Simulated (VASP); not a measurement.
A run of VASP 6.6.1:

The input INCAR:

```
PREC = Accurate
ENCUT = 600
EDIFF = 1E-7
ISMEAR = 0
SIGMA = 0.2
LREAL = F
LASPH = T
NELM = 120
ALGO = Normal
ISIF = 3
LWAVE = F
LCHARG = F
GGA = PE
IBRION = 2
NSW = 36
EDIFFG = -0.08
GGA_COMPAT = F
NELMIN = 4
```

File KPOINTS:

```
Automatic mesh
0
Gamma
  4 4 4
```

The input POSCAR:

```
Mg3ZrN
1.0
    2.8116757800     -2.8456153500      0.0000000000
    2.8116757800      2.8456153500      0.0000000000
    0.0000000000      0.0000000000      4.0059219800
Mg Zr N
3 1 1
Direct
    0.0000000000      0.0000000000      0.0000000000
    0.0000000000      0.5000000000      0.5000000000
    0.5000000000      0.0000000000      0.5000000000
    0.0000000000      0.0000000000      0.5000000000
    0.5000000000      0.5000000000      0.0000000000
```

Potentials or basis: VASP PAW PBE potentials, release 64 (Mg, Zr_sv, N).

Command:

```sh
$ cat potpaw_PBE.64/Mg/POTCAR potpaw_PBE.64/Zr_sv/POTCAR potpaw_PBE.64/N/POTCAR > POTCAR
$ mpirun -np 1 vasp_std > vasp.out
```

Hardware: 1 thread of Intel(R) Xeon(R) Processor (Emerald Rapids), on a shared host.

Task: Estimate the wall time of this run.

Result: Run time: 2.1 min on 1 thread of Intel(R) Xeon(R) Processor (Emerald Rapids), on a shared host, peak memory 0.2 GiB. Counts: scf iterations 95, k points 21, ion steps 5.
